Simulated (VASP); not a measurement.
A run of VASP 6.6.1 is set up as follows.

INCAR

```
PREC = Accurate ; ENCUT = 520
EDIFF = 1E-6 ; ISMEAR = 0
SIGMA = 0.1 ; LREAL = Auto
LASPH = True ; NELM = 100
ALGO = Normal ; ISIF = 2
LWAVE = False ; LCHARG = False
LDIPOL = True ; IDIPOL = 3
DIPOL = 0.5 0.5 0.300 ; GGA = PE
NBANDS = 48
```

KPOINTS

```
regular mesh
0
Gamma
  5 3 1
```

File POSCAR:

```
Al9N
1.0
    5.7070863110      0.0000000000      0.0000000000
   -1.4267715777      9.7014842372      0.0000000000
    0.0000000000      0.0000000000     22.7903703877
Al N
18 2
Direct
    0.2662216041      0.0648864163      0.1755127245
    0.7662216041      0.0648864163      0.1755127245
    0.3354806058      0.3419224231      0.2192029851
    0.8354806058      0.3419224231      0.2192029851
    0.1493324061      0.5973296244      0.2279410371
    0.6493324061      0.5973296244      0.2279410371
    0.4631842064      0.8527368258      0.2366790893
    0.9631842064      0.8527368258      0.2366790893
    0.0319772075      0.1277109158      0.2808262501
    0.5319772075      0.1277109158      0.2808262501
    0.0997917578      0.4042231245      0.3301071117
    0.5997917578      0.4042231245      0.3301071117
    0.4144000538      0.6596656467      0.3369822073
    0.9144000538      0.6596656467      0.3369822073
    0.2263076930      0.9110819227      0.3449259125
    0.7263076930      0.9110819227      0.3449259125
    0.2962427187      0.1814071959      0.3857054641
    0.7962427187      0.1814071959      0.3857054641
    0.3799362750      0.9110819227      0.4629310629
    0.5726791109      0.9110819227      0.4629310629
```

Potentials or basis: VASP PAW PBE potentials, release 64 (Al, N).

Run with:

```bash
$ cat potpaw_PBE.64/Al/POTCAR potpaw_PBE.64/N/POTCAR > POTCAR
$ mpirun -np 1 vasp_std > vasp.out
```

Problem. Estimate the largest force.

Solution. 3.513 eV/Å.

Problem. Predict the band gap on the k mesh.

Solution. Zero (bands 32 and 33 overlap by 0.74 eV).

Forces on the atoms (eV/Å):
```
Al  -0.063  0.161  0.038
Al   0.055  0.148  0.045
Al  -0.037  0.059  0.036
Al   0.055  0.074  0.033
Al   0.002 -0.068  0.015
Al  -0.009 -0.075  0.013
Al  -0.013 -0.134 -0.179
Al   0.018 -0.121 -0.134
Al  -0.006  0.040 -0.008
Al   0.005  0.020  0.016
Al  -0.013 -0.031 -0.018
Al   0.018  0.005 -0.026
Al  -0.019 -0.035 -0.061
Al   0.003  0.000  0.005
Al  -0.225 -0.043 -0.275
Al   0.223 -0.016 -0.275
Al  -0.093  0.161 -0.090
Al   0.093  0.138 -0.072
N   -3.472 -0.149  0.464
N    3.478 -0.135  0.473
```

Caveat: the standard files for N, O and F lose accuracy on very short bonds.

Time and hardware: the PBE single point behind this (20 atoms in its input) needed 40 min of wall time on one MPI rank of Intel Xeon 8259CL. The host was shared, so the time is rough.
